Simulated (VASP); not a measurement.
# Hg (Cmcm) in VASP: further runs

Runs on Hg. Level: PBE. Tasks: single point.

All numbers are computed with VASP 6.6.1; they aren't measurements. Logs are shortened: lines on timing, memory, paths and dates and some standing lists are left out, and cuts for length are marked.

### Step 1. The cell of the first run

Symmetry: Cmcm, No. 63, orthorhombic system. Conventional cell: a = 3.496 Å, b = 9.801 Å, c = 3.821 Å, α = 90.00°, β = 90.00°, γ = 90.00°. Hg (site symmetry m2m) has 10 Hg at 3.23 to 3.82 Å within 4.3 Å.

### Step 2. Single point, PBE

The input, INCAR:

```
SYSTEM = Hg
PREC = Accurate
ENCUT = 520
EDIFF = 1E-6
ISMEAR = 0
SIGMA = 0.1
LREAL = .FALSE.
LASPH = .TRUE.
NELM = 100
ALGO = Normal
ISIF = 2
LWAVE = .FALSE.
LCHARG = .TRUE.
GGA = PE
LELF = .TRUE.
LVHAR = .TRUE.
NBANDS = 19
```

The input, KPOINTS:

```
Automatic mesh
0
G
  6 6 6
  0 0 0
```

The input, POSCAR:

```
Hg
1.0
    1.7479552560     -4.9003021488      0.0000000000
    1.7479552560      4.9003021488      0.0000000000
    0.0000000000      0.0000000000      3.8213918356
Hg
2
Direct
    0.8670000000      0.1330000000      0.2500000000
    0.1330000000      0.8670000000      0.7500000000
```

Potentials or basis: VASP PAW PBE potentials, release 64 (Hg).

Run with:

```sh
$ cat potpaw_PBE.64/Hg/POTCAR > POTCAR
$ mpirun -np 1 vasp_std > vasp.out
```

OUTCAR:

```text
SYSTEM = Hg
   PREC = Accurate
   ENCUT = 520
   EDIFF = 1E-6
   ISMEAR = 0
   LREAL = .FALSE.
   LASPH = .TRUE.
   NELM = 100
   ISIF = 2
   GGA = PE

 ion  position               nearest neighbor table
   1  0.867  0.133  0.250-   2 3.23   2 3.23   2 3.46   2 3.46   2 3.46   2 3.46
   2  0.133  0.867  0.750-   1 3.23   1 3.23   1 3.46   1 3.46   1 3.46   1 3.46

  LATTYP: Found a base centered orthorhombic cell.
 ALAT       =     3.4959105120
 B/A-ratio  =     2.8034482759
 C/A-ratio  =     1.0931034483

  Lattice vectors:

 A1 = (   1.7479552560,  -4.9003021488,   0.0000000000)
 A2 = (   1.7479552560,   4.9003021488,   0.0000000000)
 A3 = (   0.0000000000,   0.0000000000,   3.8213918356)

Analysis of symmetry for initial positions (statically):
=====================================================================
 Subroutine PRICEL returns:
 Original cell was already a primitive cell.

 Routine SETGRP: Setting up the symmetry group for a
 base centered orthorhombic supercell.

 Subroutine GETGRP returns: Found  8 space group operations
 (whereof  4 operations were pure point group operations)
 out of a pool of  8 trial point group operations.

The static configuration has the point symmetry C_2h.
 The point group associated with its full space group is D_2h.

Analysis of symmetry for dynamics (positions and initial velocities):
=====================================================================
 Subroutine PRICEL returns:
 Original cell was already a primitive cell.

 Routine SETGRP: Setting up the symmetry group for a
 base centered orthorhombic supercell.

 Subroutine GETGRP returns: Found  8 space group operations
 (whereof  4 operations were pure point group operations)
 out of a pool of  8 trial point group operations.

The dynamic configuration has the point symmetry C_2h.
 The point group associated with its full space group is D_2h.

 Subroutine INISYM returns: Found  8 space group operations
 (whereof  4 operations are pure point group operations),
 and found     1 'primitive' translations

----------------------------------------------------------------------------------------

                                     Primitive cell

  volume of cell :      65.4643

  direct lattice vectors                    reciprocal lattice vectors
     1.747955256 -4.900302149  0.000000000     0.286048512 -0.102034525  0.000000000
     1.747955256  4.900302149  0.000000000     0.286048512  0.102034525  0.000000000
     0.000000000  0.000000000  3.821391836     0.000000000  0.000000000  0.261684759

  length of vectors
     5.202721281  5.202721281  3.821391836     0.303701820  0.303701820  0.261684759

  position of ions in fractional coordinates (direct lattice)
     0.867000000  0.133000000  0.250000000
     0.133000000  0.867000000  0.750000000

  ion indices of the primitive-cell ions
   primitive index   ion index
                 1           1
                 2           2

----------------------------------------------------------------------------------------

 KPOINTS: Automatic mesh

Automatic generation of k-mesh.
 Grid dimensions read from file:
 generate k-points for:    6    6    6

 Generating k-lattice:

  Cartesian coordinates                     Fractional coordinates (reciprocal lattice)
     0.047674752 -0.017005754  0.000000000     0.166666667 -0.000000000  0.000000000
     0.047674752  0.017005754  0.000000000    -0.000000000  0.166666667  0.000000000
     0.000000000  0.000000000  0.043614126     0.000000000  0.000000000  0.166666667

  Length of vectors
     0.050616970  0.050616970  0.043614126

  Shift w.r.t. Gamma in fractional coordinates (k-lattice)
     0.000000000  0.000000000  0.000000000

 Subroutine IBZKPT returns following result:
 ===========================================

 Found     52 irreducible k-points:

 Following reciprocal coordinates:
            Coordinates               Weight
  0.000000  0.000000  0.000000      1.000000
  0.166667 -0.000000  0.000000      4.000000
  0.333333  0.000000  0.000000      4.000000
  0.500000  0.000000  0.000000      2.000000
  0.166667  0.166667  0.000000      2.000000
  0.333333  0.166667  0.000000      4.000000
[... 16 lines left out ...]
  0.333333  0.333333  0.166667      4.000000
  0.500000  0.333333  0.166667      8.000000
 [... further k-points ...]
   k-points           NKPTS =     52   k-points in BZ     NKDIM =     52   number of bands    NBANDS=     19
   number of dos      NEDOS =    301   number of ions     NIONS =      2
   total plane-waves  NPLWV =  44800
   dimension x,y,z NGX =    40 NGY =   40 NGZ =   28
   dimension x,y,z NGXF=    80 NGYF=   80 NGZF=   56
   ions per type =               2
   NGX,Y,Z   is equivalent  to a cutoff of  12.78, 12.78, 12.18 a.u.
   NGXF,Y,Z  is equivalent  to a cutoff of  25.56, 25.56, 24.36 a.u.
 SYSTEM =  Hg
   PREC   = accura    normal or accurate (medium, high low for compatibility)
   ISTART =      0    job   : 0-new  1-cont  2-samecut
   ICHARG =      2    charge: 1-file 2-atom 10-const
   ISPIN  =      1    spin polarized calculation?
   LNONCOLLINEAR =      F non collinear calculations
   LSORBIT =      F    spin-orbit coupling
   LASPH  =      T    aspherical Exc in radial PAW
   ENCUT  =  520.0 eV  38.22 Ry    6.18 a.u.   9.67  9.67  7.11*2*pi/ulx,y,z
   NELM   =    100;   NELMIN=  2; NELMDL= -5     # of ELM steps
   EDIFF  = 0.1E-05   stopping-criterion for ELM
   LREAL  =      F    real-space projection
   EDIFFG = 0.1E-04   stopping-criterion for IOM
   NSW    =      0    number of steps for IOM
   IBRION =     -1    ionic relax: 0-MD 1-quasi-New 2-CG
   NFREE  =      0    steps in history (QN), initial steepest desc. (CG)
   ISIF   =      2    stress and relaxation
   ISYM   =      2    0-nonsym 1-usesym 2-fastsym
   POTIM  = 0.5000    time-step for ionic-motion
   TEBEG  =    0.0;   TEEND  =   0.0 temperature during run
   PSTRESS=    0.0 pullay stress
   NELECT =      24.0000    total number of electrons
   NUPDOWN=      -1.0000    fix difference up-down
   EMIN   =  10.00;   EMAX   =-10.00  energy-range for DOS
   EFERMI =   0.00;   METHOD = LEGACY
   ISMEAR =     0;   SIGMA  =   0.10  broadening in eV -4-tet -1-fermi 0-gaus
   EFERMI_NEDOS =   21; number of points for ismear=-14 and -15
   IALGO  =     38    algorithm
   IMIX   =      4    mixing-type and parameters
     AMIX     =   0.40;   BMIX     =  1.00
     AMIX_MAG =   1.60;   BMIX_MAG =  1.00
  volume/ion in A,a.u.               =      32.73       220.89
  Fermi-wavevector in a.u.,A,eV,Ry     =   1.171684  2.214161 18.678654  1.372842
  Thomas-Fermi vector in A             =   2.308124
   LORBIT       =      0    0 simple, 1 ext, 2 COOP (PROOUT), +10 PAW based schemes
   GGA     = PE    functional components
   LHFCALC =     F    Hartree Fock is set to
   AEXX    =    0.0000 exact exchange contribution
   IVDW    =     0    specifies the selected vdW correction
   LEPSILON=     F    determine dielectric tensor
   LRPA    =     F    only Hartree local field effects (RPA)
 non-spin polarized calculation
 Gauss-broadening in eV      SIGMA  =   0.10
  energy-cutoff  :      520.00
  volume of cell :       65.46
 maximum number of plane-waves:      1790
   NGX = 19   NGY = 19   NGZ = 15

 number of electron      23.9999998 magnetization

 Free energy of the ion-electron system (eV)
  ---------------------------------------------------
  ext. energy  EPLUGINS =         0.00000000
  ---------------------------------------------------
  free energy    TOTEN  =        -0.33352161 eV

  energy without entropy =       -0.33027925  energy(sigma->0) =       -0.33190043

 E-fermi :   0.7297     XC(G=0):  -9.0579

 val. band max:        0.5614407662   @ k =   0.0000   0.0000   0.0000
 cond. band min:       0.7410313691   @ k =   0.1667   0.1667   0.1667
 fundamental gap:      0.1795906029
 Fermi energy:         0.7297198589

 k-point     1 :       0.0000    0.0000    0.0000
  band No.  band energies     occupation
      1      -6.2926      2.00000
      2      -6.1185      2.00000
      3      -6.0071      2.00000
      4      -5.9325      2.00000
      5      -5.8372      2.00000
      6      -5.3769      2.00000
[... 11 lines left out ...]
     18      11.5505      0.00000
     19      11.5515      0.00000

 k-point     2 :       0.1667   -0.0000    0.0000
  band No.  band energies     occupation
      1      -6.0849      2.00000
      2      -6.0635      2.00000
      3      -5.9688      2.00000
      4      -5.7375      2.00000
      5      -5.5591      2.00000
      6      -5.4666      2.00000
[... 11 lines left out ...]
     18      11.6553      0.00000
     19      12.0407      0.00000

 k-point     3 :       0.3333    0.0000    0.0000
  band No.  band energies     occupation
      1      -5.9903      2.00000
      2      -5.9662      2.00000
      3      -5.8969      2.00000
      4      -5.7252      2.00000
      5      -5.5694      2.00000
      6      -5.3455      2.00000
[... 11 lines left out ...]
     18      11.5258      0.00000
     19      12.0319      0.00000

 k-point     4 :       0.5000    0.0000    0.0000
  band No.  band energies     occupation
      1      -6.0010      2.00000
      2      -5.9674      2.00000
      3      -5.8615      2.00000
      4      -5.7346      2.00000
      5      -5.6722      2.00000
      6      -5.3812      2.00000
[... 11 lines left out ...]
     18      10.8029      0.00000
     19      11.3171      0.00000

 k-point     5 :       0.1667    0.1667    0.0000
  band No.  band energies     occupation
      1      -6.0286      2.00000
      2      -5.9782      2.00000
      3      -5.9390      2.00000
      4      -5.5882      2.00000
      5      -5.5164      2.00000
      6      -5.4863      2.00000
[... 11 lines left out ...]
     18      12.1625      0.00000
     19      12.8019      0.00000
[... 334 lines left out ...]
      2      -5.9455      2.00000
      3      -5.8611      2.00000
      4      -5.6502      2.00000
      5      -5.5413      2.00000
      6      -5.4243      2.00000
[... 11 lines left out ...]
     18      12.0222      0.00000
     19      12.6882      0.00000

 k-point    22 :      -0.1667    0.1667    0.1667
  band No.  band energies     occupation
      1      -6.0865      2.00000
      2      -6.0006      2.00000
      3      -5.9439      2.00000
      4      -5.8058      2.00000
      5      -5.5696      2.00000
      6      -5.5380      2.00000
[... 11 lines left out ...]
     18      11.3317      0.00000
     19      11.9285      0.00000

 k-point    23 :       0.3333    0.3333    0.1667
  band No.  band energies     occupation
      1      -5.9451      2.00000
      2      -5.8669      2.00000
      3      -5.7829      2.00000
      4      -5.6867      2.00000
      5      -5.6443      2.00000
      6      -5.4605      2.00000
[... 11 lines left out ...]
     18      10.1766      0.00000
     19      12.1464      0.00000

 k-point    24 :       0.5000    0.3333    0.1667
  band No.  band energies     occupation
      1      -5.9757      2.00000
      2      -5.8416      2.00000
      3      -5.7325      2.00000
      4      -5.6416      2.00000
      5      -5.5491      2.00000
      6      -5.4805      2.00000
[... 11 lines left out ...]
     18      11.8085      0.00000
     19      12.5190      0.00000

 [... further k-points ...]
[... 5 lines left out ...]
  --------------------------------------------------------------------------------------
  -------------------------------------------------------------------------------------
  Total       -0.2772696      0.0569001     -0.0515730      0.0000000      0.0000000      0.0000000
  in kB       -6.7859091      1.3925755     -1.2622000      0.0000000      0.0000000      0.0000000
  external PRESSURE =      -2.2185112 kB  Pullay stress =       0.0000000 kB

 VOLUME and BASIS-vectors are now :
 -----------------------------------------------------------------------------
  energy-cutoff  :      520.00
  volume of cell :       65.46
      direct lattice vectors                 reciprocal lattice vectors
     1.747955256 -4.900302149  0.000000000     0.286048512 -0.102034525  0.000000000
     1.747955256  4.900302149  0.000000000     0.286048512  0.102034525  0.000000000
     0.000000000  0.000000000  3.821391836     0.000000000  0.000000000  0.261684759

 POSITION                                       TOTAL-FORCE (eV/Angst)
 -----------------------------------------------------------------------------------
      1.74796     -3.59682      0.95535         0.000000      0.067568      0.000000
      1.74796      3.59682      2.86604         0.000000     -0.067568     -0.000000
 -----------------------------------------------------------------------------------
    total drift:                               -0.000000     -0.000000     -0.000000

  FREE ENERGIE OF THE ION-ELECTRON SYSTEM (eV)
  ---------------------------------------------------
  free  energy   TOTEN  =        -0.3335216089 eV

  energy  without entropy=       -0.3302792452  energy(sigma->0) =       -0.33190043
```

It took 25 s on 1 thread of Intel Xeon 6975P-C (Granite Rapids), shared host; peak memory 0.22 GiB.

What came out:

- Free energy: -0.3335 eV
- Pressure: -0.2 GPa
- Largest force: 0.068 eV/Å
- Band gap on the k mesh: zero (bands 12 and 13 overlap by 0.70 eV)

Forces in eV/Å, atoms in the order of the input:
```
Hg   0.000  0.068  0.000
Hg   0.000 -0.068  0.000
```

Levels at points of the mesh, in eV from the Fermi level:
```
           k point  band 8  band 9  band 10  band 11  band 12  band 13  band 14  band 15  band 16  band 17
(0.00, 0.00, 0.00)   -6.00   -5.93    -5.91    -5.52    -0.17     0.84     4.52     8.49     8.54     9.20
(0.50, 0.00, 0.00)   -6.01   -5.71    -5.66    -3.34    -2.15     1.26     1.60     7.17     7.65     9.31
(0.50, 0.50, 0.00)   -6.06   -5.79    -5.71    -5.16    -4.95     6.60     6.63     6.99     7.24     7.48
(0.00, 0.00, 0.50)   -6.11   -5.73    -5.73    -3.93    -3.93     3.80     3.80     4.70     4.70    10.18
(0.50, 0.00, 0.50)   -5.87   -5.66    -5.66    -1.15    -1.15     1.30     1.30     3.97     3.97     6.42
(0.50, 0.50, 0.50)   -5.97   -5.88    -5.88    -2.51    -2.51    -0.63    -0.63     9.94     9.94    10.93
```

Caveat: spin-orbit coupling is left out, which moves the levels of the heavy elements.

### Step 3. Single point, PBE

This run uses another cell than the first one, of 29.66 Å³/atom.

The input, INCAR:

```
SYSTEM = Hg
ALGO = Normal
EDIFF = 1E-7
ENCUT = 520
GGA = PE
ISIF = 2
ISMEAR = 0
LASPH = .TRUE.
LCHARG = .FALSE.
LREAL = .FALSE.
LWAVE = .FALSE.
NBANDS = 19
NELM = 100
PREC = Accurate
SIGMA = 0.1
```

The input, KPOINTS:

```
k-points
0
G
  18 18 14
  0 0 0
```

The input, POSCAR:

```
Hg
1.0
    1.6877222289     -4.0532308140      0.0000000000
    1.6877222289      4.0532308140      0.0000000000
    0.0000000000      0.0000000000      4.3356029132
Hg
2
Direct
    0.8603858944      0.1396141056      0.2500000000
    0.1396141056      0.8603858944      0.7500000000
```

Potentials or basis: VASP PAW PBE potentials, release 64 (Hg).

Run with:

```sh
$ cat potpaw_PBE.64/Hg/POTCAR > POTCAR
$ mpirun -np 1 vasp_std > vasp.out
```

OUTCAR:

```text
SYSTEM = Hg
   EDIFF = 1E-7
   ENCUT = 520
   GGA = PE
   ISIF = 2
   ISMEAR = 0
   LASPH = .TRUE.
   LREAL = .FALSE.
   NELM = 100
   PREC = Accurate

 ion  position               nearest neighbor table
   1  0.860  0.140  0.250-   2 3.13   2 3.13   2 3.28   2 3.28   2 3.28   2 3.28
   2  0.140  0.860  0.750-   1 3.13   1 3.13   1 3.28   1 3.28   1 3.28   1 3.28

  LATTYP: Found a base centered orthorhombic cell.
 ALAT       =     3.3754444578
 B/A-ratio  =     2.4015982871
 C/A-ratio  =     1.2844539341

[... 721 lines left out ...]

  FORCE on cell =-STRESS in cart. coord.  units (eV):
  Direction    XX          YY          ZZ          XY          YZ          ZX
  --------------------------------------------------------------------------------------
  -------------------------------------------------------------------------------------
  Total        0.0287817      0.0380468      0.0430881      0.0000000      0.0000000      0.0000000
  in kB        0.7774006      1.0276549      1.1638216      0.0000000      0.0000000      0.0000000
  external PRESSURE =       0.9896257 kB  Pullay stress =       0.0000000 kB

 VOLUME and BASIS-vectors are now :
 -----------------------------------------------------------------------------
  energy-cutoff  :      520.00
  volume of cell :       59.32
      direct lattice vectors                 reciprocal lattice vectors
     1.687722229 -4.053230814  0.000000000     0.296257282 -0.123358383  0.000000000
     1.687722229  4.053230814  0.000000000     0.296257282  0.123358383  0.000000000
     0.000000000  0.000000000  4.335602913     0.000000000  0.000000000  0.230648429

 POSITION                                       TOTAL-FORCE (eV/Angst)
 -----------------------------------------------------------------------------------
      1.68772     -2.92145      1.08390         0.000000     -0.003980      0.000000
      1.68772      2.92145      3.25170         0.000000      0.003980      0.000000
 -----------------------------------------------------------------------------------
    total drift:                               -0.000000     -0.000000      0.000000

  FREE ENERGIE OF THE ION-ELECTRON SYSTEM (eV)
  ---------------------------------------------------
  free  energy   TOTEN  =        -0.3484594648 eV

  energy  without entropy=       -0.3463023519  energy(sigma->0) =       -0.34738091
```

It took 3.9 min on 1 thread of Intel Xeon 6975P-C (Granite Rapids), shared host; peak memory 0.71 GiB.

Results:

```yaml
Free_energy: -0.3485 eV
Pressure: 0.1 GPa
Largest_force: 0.004 eV/Å
Band_gap_on_the_k_mesh: zero (bands 12 and 13 overlap by 2.24 eV)
```

Forces on the atoms (eV/Å):
```
Hg   0.000 -0.004  0.000
Hg   0.000  0.004  0.000
```

Caveat: spin-orbit coupling is left out, which moves the levels of the heavy elements.

The gap in the log of VASP goes by the Fermi energy; the results here count the filled bands.